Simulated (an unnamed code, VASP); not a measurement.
**Te: VASP beside the unnamed code**

```xyz
1
Lattice="2.3751 1.3713 1.6910 -2.3751 1.3713 1.6910 0.0000 -2.7425 1.6910" Properties=species:S:1:pos:R:3 pbc="T T T"
Te    0.0000    0.0000    2.5364
```

Change from the starting cell: strain +0.030 along x and y, +0.000 along z, atoms carried along.

Alike in both runs: task single point; functional r2SCAN; k mesh 15 × 15 × 15; occupations gaussian, width 0.15 eV; no spin polarisation.

```csv
,VASP,unnamed code
version,VASP 6.6.1,unnamed code
potentials or method,"VASP PAW PBE potentials, release 64 (Te)","scalar-relativistic, plane waves, PAW"
plane-wave cutoff (eV),520,500
valence electrons in the cell,6,16
```

|  | VASP | unnamed code | unnamed code less VASP |
| --- | --- | --- | --- |
| gap on the k mesh at the Fermi level (eV) | none | none | - |
| pressure (GPa) | -1.7 | -1.7 | +0.04 |
| traceless stress, the component that is largest in VASP (GPa) | 0.66 | 0.65 | -0.004 |

VASP's potentials were made for PBE, not for r2SCAN. A gap of «none» marks a metal or a gap that the smearing closes. The functional is the same, so the differences come from potentials, cutoffs and numerics. VASP's potentials hold 6 valence electrons a cell and the unnamed code's 16, so a difference there can come from the potentials and not from the codes.

Neither program's run includes spin-orbit coupling.
